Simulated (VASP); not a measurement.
Write the native input for VASP 6.6.1 that does the following.

```yaml
Task: single point
Functional: PBE
Potentials_or_basis: VASP PAW PBE potentials, release 64 (O, Co, Pd)
Cutoff: 520 eV
k_mesh: 12 × 12 × 1
Occupations: gaussian, width 0.1 eV
Spin: no spin polarisation
Hubbard_terms: Co d U = 3.32 eV
Dipole_correction: yes
Further_INCAR_settings: ALGO = Normal; EDIFF = 1e-06; NBANDS = 41
```

The structure of CoPdO2 lies in POSCAR:

```
CoPdO2
1.0
    2.8661014887      0.0000000000      0.0000000000
   -1.4330507444      2.4821166991      0.0000000000
    0.0000000000      0.0000000000     24.8863243027
O Co Pd
4 2 2
Direct
    0.0000000000      0.0000000000      0.3034786050
    0.6666666667      0.3333333333      0.3792769303
    0.6666666667      0.3333333333      0.5395311168
    0.3333333333      0.6666666667      0.6175992162
    0.3333333333      0.6666666667      0.3392314296
    0.0000000000      0.0000000000      0.5785853821
    0.6666666667      0.3333333333      0.4587612339
    0.3333333333      0.6666666667      0.7005323471
```

The input as run:

INCAR

```
SYSTEM = CoPdO2
PREC = Accurate
ENCUT = 520
EDIFF = 1E-6
ISMEAR = 0
SIGMA = 0.1
LREAL = .False.
LASPH = .True.
NELM = 150
ALGO = Normal
ISIF = 2
LWAVE = .False.
LCHARG = .False.
LMAXMIX = 4
LDAU = .True.
LDAUTYPE = 2
LDAUL = -1 2 -1
LDAUU = 0 3.32 0
LDAUJ = 0 0 0
LDAUPRINT = 1
LDIPOL = .True.
IDIPOL = 3
DIPOL = 0.5 0.5 0.490
GGA = PE
NBANDS = 41
```

KPOINTS

```
Automatic mesh
0
Gamma
  12 12 1
  0 0 0
```

Potentials or basis: VASP PAW PBE potentials, release 64 (O, Co, Pd).

The run is started by

```console
$ cat potpaw_PBE.64/O/POTCAR potpaw_PBE.64/Co/POTCAR potpaw_PBE.64/Pd/POTCAR > POTCAR
$ mpirun -np 1 vasp_std > vasp.out
```

Results of the run:

```yaml
Largest_force: 0.120 eV/Å
Band_gap_on_the_k_mesh: zero (bands 31 and 32 overlap by 0.43 eV)
```

Caveat: the run has no spin polarisation; U without spin polarisation on a metal has little footing.

Run time: 9.3 min on 1 thread of AMD EPYC 9R45 96-Core Processor (Zen 5), on a shared host, peak memory 0.36 GiB.
